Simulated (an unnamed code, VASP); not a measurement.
**Two plane-wave programs on CoO**

```
CELL_PARAMETERS angstrom
0.00000 2.21033 2.21033
2.21033 0.00000 2.21033
2.21033 2.21033 0.00000
ATOMIC_POSITIONS crystal
Co 0.00000 0.00000 0.00000
O 0.25000 0.25000 0.25000
```

Alike in both runs: task relaxation of cell and atoms; functional PBE; k mesh 8 × 8 × 8; occupations gaussian, width 0.1 eV; collinear spin; Hubbard terms Co d U = 3.32 eV.

|  | VASP | unnamed code |
| --- | --- | --- |
| version | VASP 6.6.1 | unnamed code |
| potentials or method | VASP PAW PBE potentials, release 64 (Co_sv, O) | scalar-relativistic, plane waves, PAW |
| plane-wave cutoff (eV) | 700 | 420 |
| valence electrons in the cell | 23 | 23 |

```tsv
	VASP	unnamed code	unnamed code less VASP
gap on the k mesh at the Fermi level, each at its own relaxed structure (eV)	0.40	0.43	+0.029
net moment per atom (μB)	1.50	1.50	0.000
size of the moment on the site where the two differ most (μB)	2.62	2.48	-0.133
relaxed volume (Å³/atom)	12.29	12.45	+0.156
relaxed length of the cell vector where the two differ most in proportion (Å)	3.264	3.278	+0.0138
```

Site moments also hang on the region over which each program counts them. The programs project onto different local orbitals, so the same U acts differently, and such runs can settle in different states.

Run times:

|  | VASP | unnamed code |
| --- | --- | --- |
| wall time | not given | 35 s |
| run on | 1 core | 1 thread |
| processor | Intel Xeon Platinum 8559C (Emerald Rapids) | Intel Xeon at 2.7 GHz |
| launch command | `mpirun -np 1 vasp_std > vasp.out` | `dft run input.yaml --threads 1 --pin off --max-ram 2560MiB --backend cpu --events-out ev --progress --plain --runs-dir out` |

Each time is that of a single run on a shared host, so it is rough. The unnamed code's time covers its whole relaxation, of 7 steps. The unnamed code was a development build.
